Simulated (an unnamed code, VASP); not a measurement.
One calculation of BP, two programs

```
CELL_PARAMETERS angstrom
0.00000 2.15542 2.15542
2.15542 0.00000 2.15542
2.15542 2.15542 0.00000
ATOMIC_POSITIONS crystal
B 0.00000 0.00000 0.00000
P 0.50000 0.50000 0.50000
```

Alike in both runs: task single point; functional HSE06; dispersion D3(BJ); k mesh 4 × 4 × 4; occupations fermi-dirac, width 0.02 eV; no spin polarisation.

|  | VASP | unnamed code |
| --- | --- | --- |
| version | VASP 6.6.1 | unnamed code |
| potentials or method | VASP PAW PBE potentials, release 64 (B, P) | plane waves |
| plane-wave cutoff (eV) | 520 | 420 |
| valence electrons in the cell | 8 | 8 |

|  | VASP | unnamed code | unnamed code less VASP |
| --- | --- | --- | --- |
| pressure (GPa) | -10.1 | -9.3 | +0.77 |

The unnamed code's warnings: filled band counts differ across k points, stress exchange threshold loose, stress scf threshold loose.

The k mesh is coarse, so the values compare programs but aren't converged.

Run times:

- unnamed code: 5.2 s of wall time on 4 threads (processor not recorded), started by `dft run input.yaml --threads 4 --pin off --max-ram 3686MiB --backend cpu --events-out ev --progress --plain --runs-dir out`.

Each run was timed once on a shared host, so it is rough. A time includes anything else that the run computed. The unnamed code was a development build.
